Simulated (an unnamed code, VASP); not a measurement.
## HfN in VASP and in the unnamed code

File INCAR:

```
SYSTEM = HfN
PREC     = Accurate       ! precision mode
ENCUT    = 520            ! plane-wave cutoff, eV
EDIFF    = 1E-6           ! SCF threshold, eV
ISMEAR   = 0              ! smearing method
SIGMA    = 0.15           ! smearing width, eV
LREAL    = .False.        ! projectors in reciprocal space
LASPH    = .True.         ! aspherical terms in the spheres
NELM     = 100            ! most SCF steps
ALGO     = Normal         ! electronic algorithm
ISIF     = 2              ! what is computed and relaxed
LWAVE    = .False.        ! write WAVECAR
LCHARG   = .True.         ! write CHGCAR
GGA      = CA             ! functional
LELF     = .True.         ! ELF
LVHAR    = .True.       
NBANDS   = 14             ! bands
```

File KPOINTS:

```
Automatic mesh
0
Gamma
  16 16 16
  0 0 0
```

Contents of POSCAR:

```
HfN
1.0
    0.0000000000      2.4548220000      2.4548220000
    2.4548220000      0.0000000000      2.4548220000
    2.4548220000      2.4548220000      0.0000000000
Hf N
1 1
Direct
    0.0000000000      0.0000000000      0.0000000000
    0.6441643748      0.7852785417      0.7852785417
```

Input for the unnamed code:

```yaml
crystal:
  lattice:
    - [0.0, 2.454822, 2.454822]
    - [2.454822, 0.0, 2.454822]
    - [2.454822, 2.454822, 0.0]
  atoms:
    - { symbol: Hf, position: [0.0, 0.0, 0.0] }
    - { symbol: "N", position: [0.6441643748, 0.7852785417, 0.7852785417] }
basis:
  ecutwfc: 420
kpoints:
  mp_grid: { grid: [16, 16, 16] }
hamiltonian:
  xc: lda
scf:
  occupations: { method: gaussian, width: 0.15 }
output:
  forces: true
  stress: true
  eigenvalues: true
```

Change from the starting cell: all N atoms moved +0.300 Å, as atom 2 towards its neighbour atom 1 (Hf) at 2.126 Å.

Alike in both runs: task single point; functional LDA; k mesh 16 × 16 × 16; occupations gaussian, width 0.15 eV; no spin polarisation.

```csv
,VASP,unnamed code
version,VASP 6.6.1,unnamed code
potentials or method,"VASP PAW LDA potentials, release 64 (Hf_pv, N)","scalar-relativistic, plane waves, PAW"
plane-wave cutoff (eV),520,420
valence electrons in the cell,15,31
```

```tsv
	VASP	unnamed code	unnamed code less VASP
gap on the k mesh at the Fermi level (eV)	none	none	-
pressure (GPa)	2.6	2.6	+0.01
traceless stress, the component that is largest in VASP (GPa)	-16.20	-15.99	+0.213
rms of the force components (eV/Å)	3.489	3.452	-0.0364
```

LDA's correlation is that of Perdew and Zunger in VASP and of Perdew and Wang (1992) in the unnamed code. Atom by atom the forces differ by 0.036 eV/Å (rms over components). A gap of «none» marks a metal or a gap that the smearing closes. VASP's potentials hold 15 valence electrons a cell and the unnamed code's 31, so a difference there can come from the potentials and not from the codes.

Spin-orbit coupling is off throughout.

Run times:

|  | VASP | unnamed code |
| --- | --- | --- |
| wall time | not given | 20 s |
| run on | 1 core | 1 thread |
| processor | Intel Xeon Platinum 8259CL (Skylake/Cascade Lake) | Intel Xeon at 2.7 GHz |
| launch command | `mpirun -np 1 vasp_std > vasp.out` | `dft run input.yaml --threads 1 --pin off --max-ram 2560MiB --backend cpu --events-out ev --progress --plain --runs-dir out` |

Each time is that of a single run on a host shared with other jobs, which can slow it. A time includes anything else that the run computed. The unnamed code was a development build. These times show the scale of the cost.
